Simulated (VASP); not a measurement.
Here is a VASP 6.6.1 calculation.

File INCAR:

```
PREC = Accurate
ENCUT = 520
EDIFF = 1E-6
ISMEAR = 0
SIGMA = 0.1
LREAL = False
LASPH = True
NELM = 60
ALGO = Normal
ISIF = 2
LWAVE = False
LCHARG = False
LDIPOL = True
IDIPOL = 3
DIPOL = 0.5 0.5 0.325
GGA = PE
NBANDS = 98
```

The input KPOINTS:

```
Automatic mesh
0
Gamma
  5 5 1
```

File POSCAR:

```
Mo12N
1.0
    5.4740406976      0.0000000000      0.0000000000
   -1.8246802325      5.1609750637      0.0000000000
    0.0000000000      0.0000000000     19.8082144129
Mo N
12 1
Direct
    0.2500000000      0.2500000000      0.2019364248
    0.2500000000      0.7500000000      0.2019364248
    0.7500000000      0.2500000000      0.2019364248
    0.7500000000      0.7500000000      0.2019364248
    0.0000000000      0.0000000000      0.3106872619
    0.0000000000      0.5000000000      0.3106872619
    0.5000000000      0.0000000000      0.3106872619
    0.5000000000      0.5000000000      0.3106872619
    0.2500000000      0.2500000000      0.4194327787
    0.2500000000      0.7500000000      0.4194327787
    0.7500000000      0.2500000000      0.4194327787
    0.7500000000      0.7500000000      0.4194327787
    0.2500000000      0.4166666667      0.4951208263
```

Potentials or basis: VASP PAW PBE potentials, release 64 (Mo_sv, N).

Run with:

```console
$ cat potpaw_PBE.64/Mo_sv/POTCAR potpaw_PBE.64/N/POTCAR > POTCAR
$ mpirun -np 1 vasp_std > vasp.out
```

Q: Predict the largest force.

A: 2.143 eV/Å.

Q: Estimate the band gap on the k mesh.

A: Zero (an odd number of electrons rules out a gap without spin polarisation).

Forces in eV/Å, atoms in the order of the input:
```
Mo   0.104 -0.019  0.003
Mo  -0.084  0.001 -0.227
Mo  -0.011 -0.064 -0.183
Mo   0.050  0.202  0.265
Mo  -0.292 -0.465 -0.797
Mo   0.040 -0.152  0.046
Mo  -0.009  0.014  0.052
Mo   0.188  0.267 -0.655
Mo   0.183 -1.006  0.466
Mo   0.194 -0.673  1.252
Mo  -0.200 -0.146  0.061
Mo   0.456 -0.010 -0.353
N   -0.618  2.050  0.070
```

The PBE single point behind this (13 atoms in its input) took 70 min of wall time on one MPI rank of Intel Xeon 8259CL. The host was shared, so the time is rough.
